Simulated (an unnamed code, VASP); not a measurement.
## Two plane-wave programs on WS2

```
W S
1.0
     3.18000    0.00000    0.00000
    -1.59000    2.75396    0.00000
     0.00000    0.00000   12.50000
W S
2 4
Direct
  0.66667 0.33333 0.75000
  0.33333 0.66667 0.25000
  0.66667 0.33333 0.37500
  0.33333 0.66667 0.87500
  0.66667 0.33333 0.12500
  0.33333 0.66667 0.62500
```

Alike in both runs: functional PBE; k mesh 10 × 10 × 3; occupations fermi-dirac, width 0.05 eV; no spin polarisation; Hubbard terms W d U = 3.0 eV.

```csv
,VASP,unnamed code
version,VASP 6.6.1,unnamed code
potentials or method,"VASP PAW PBE potentials, release 64 (W_sv, S)",unnamed-code PAW
plane-wave cutoff (eV),520,420
valence electrons in the cell,52,52
task,single point,band structure
```

|  | VASP | unnamed code | unnamed code less VASP |
| --- | --- | --- | --- |
| gap on the k mesh at the Fermi level (eV) | 1.15 | 1.20 | +0.054 |
| least direct gap on the mesh (eV) | 2.05 | 1.96 | -0.090 |
| pressure (GPa) | 4.7 | 2.5 | -2.17 |
| traceless stress, the component that is largest in VASP (GPa) | 1.39 | 1.14 | -0.257 |
| rms of the force components (eV/Å) | 0.193 | 0.068 | -0.1248 |

The programs project onto different local orbitals, so the same U acts differently, and such runs can settle in different states. Atom by atom the forces differ by 0.125 eV/Å (rms over components).

Spin-orbit coupling is off throughout. Noted on the unnamed code's run: the k mesh misses the band edges, so the gap on the mesh is wider than the one along the path.

Run times:

- unnamed code: 11 s of wall time on 2 threads of an Arm Neoverse V2, started by `dft run input.yaml --threads 2 --pin off --max-ram 5632MiB --backend cpu --events-out ev --progress --plain --runs-dir out`.

Each time is that of a single run on a shared host, so it is rough. A run may also have computed things that aren't shown. The unnamed code was a development build.
